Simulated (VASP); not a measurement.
Input of a VASP 6.6.1 run:

Contents of INCAR:

```
ALGO = All ; EDIFF = 1E-6
ENCUT = 590 ; GGA_COMPAT = F
ISEARCH = 1 ; ISIF = 2
ISMEAR = 0 ; KPAR = 4
LASPH = T ; LCHARG = F
LREAL = F ; LWAVE = F
NBANDS = 32 ; NELM = 300
PREC = Accurate ; SIGMA = 0.15
```

Contents of KPOINTS:

```
k-points
0
Gamma
  12 12 12
```

The input POSCAR:

```
Ti3Nb
1.0
    3.8281304077      0.0000000000      0.0000000000
    0.0000000000      3.8281304077      0.0000000000
    0.0000000000      0.0000000000      4.0296109555
Ti Nb
3 1
Direct
    0.0000000000      0.5000000000      0.5000000000
    0.5000000000      0.0000000000      0.5000000000
    0.5000000000      0.5000000000      0.0000000000
    0.0000000000      0.0000000000      0.0000000000
```

Potentials or basis: VASP PAW LDA potentials, release 64 (Ti_sv, Nb_sv).

The run is started by

```sh
$ cat potpaw_LDA.64/Ti_sv/POTCAR potpaw_LDA.64/Nb_sv/POTCAR > POTCAR
$ mpirun -np 4 vasp_std > vasp.out
```

Task: Estimate the band gap on the k mesh.

Result: Zero (an odd number of electrons rules out a gap without spin polarisation).

Task: Estimate the pressure.

Result: 16.5 GPa.

Stress tensor (GPa, compression positive):
```
15.66  0.00  0.00
 0.00 15.66  0.00
 0.00  0.00 18.16
```

Caveat: the cell differs from its parent crystal (strain -0.050 along x and y, +0.000 along z); the cell stands under pressure.

Time and hardware: the LDA single point behind this (4 atoms in its input) needed 77 s of wall time on 4 MPI ranks of AMD EPYC 9R45 (Zen 5). The host was shared with other jobs.
